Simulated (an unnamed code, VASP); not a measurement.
Ta in VASP and in the unnamed code

```xyz
8
Lattice="5.2476 0.0000 0.0000 0.0000 5.2476 0.0000 0.0000 0.0000 5.2476" Properties=species:S:1:pos:R:3 pbc="T T T"
Ta    0.0000    0.0000    0.0000
Ta    2.6238    2.6238    2.6238
Ta    1.3119    0.0000    2.6238
Ta    3.9357    0.0000    2.6238
Ta    2.6238    1.3119    0.0000
Ta    2.6238    3.9357    0.0000
Ta    0.0000    2.6238    1.3119
Ta    0.0000    2.6238    3.9357
```

Alike in both runs: task relaxation of cell and atoms; functional LDA; k mesh 5 × 5 × 5; occupations fermi-dirac, width 0.1 eV; no spin polarisation.

```csv
,VASP,unnamed code
version,VASP 6.6.1,unnamed code
potentials or method,"VASP PAW LDA potentials, release 64 (Ta_pv), cutoff 600 eV","plane waves (420 eV) with PAW, scalar-relativistic"
valence electrons in the cell,88,104
```

The unnamed code gave:

* relaxed volume (Å³/atom): 17.66
* relaxed cell length with the largest relative difference (Å): 5.208

Question: Which values does VASP return?

Answer: Relaxed volume (Å³/atom): 17.73; relaxed cell length with the largest relative difference (Å): 5.215.

LDA's correlation is that of Perdew and Zunger in VASP and of Perdew and Wang (1992) in the unnamed code. VASP's potentials hold 88 valence electrons a cell and the unnamed code's 104, so a difference there can come from the potentials and not from the codes.

Spin-orbit coupling is off throughout.
